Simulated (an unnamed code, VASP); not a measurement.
# H in VASP and in the unnamed code

```
H
1.0
     9.00000    0.00000    0.00000
     0.00000    9.20000    0.00000
     0.00000    0.00000    9.80000
H
2
Cartesian
  4.5000 4.6000 4.5249
  4.5000 4.6000 5.2751
```

Alike in both runs: functional PBE; k mesh 1 × 1 × 1; occupations fermi-dirac, width 0.01 eV; no spin polarisation.

The unnamed code relaxed the structure, and its values are those at the end. VASP's run is a single point on that final structure, the one shown.

|  | VASP | unnamed code |
| --- | --- | --- |
| version | VASP 6.6.1 | unnamed code |
| potentials or method | VASP PAW PBE potentials, release 64 (H) | PAW with the unnamed code's default frozen-core files, scalar-relativistic |
| plane-wave cutoff (eV) | 500 | 420 |
| valence electrons in the cell | 2 | 2 |

```csv
,VASP,unnamed code,unnamed code less VASP
rms of the force components (eV/Å),0.005,0.000,-0.0046
```

The unnamed code's warnings: stress scf threshold loose.

Cost of the runs:

|  | VASP | unnamed code |
| --- | --- | --- |
| wall time | not given | 1 s |
| run on | 1 core | 4 threads |
| processor | Intel Xeon 8259CL | Arm Neoverse V1 |
| launch command | `mpirun -np 1 vasp_gam > vasp.out` | `dft run input.yaml --threads 4 --pin off --max-ram 10240MiB --backend cpu --events-out ev --progress --plain --runs-dir out` |

Each run was timed once on a shared host, so it is rough. The unnamed code's time covers its whole relaxation, of 2 steps. The unnamed code was a development build. These times show the scale of the cost.
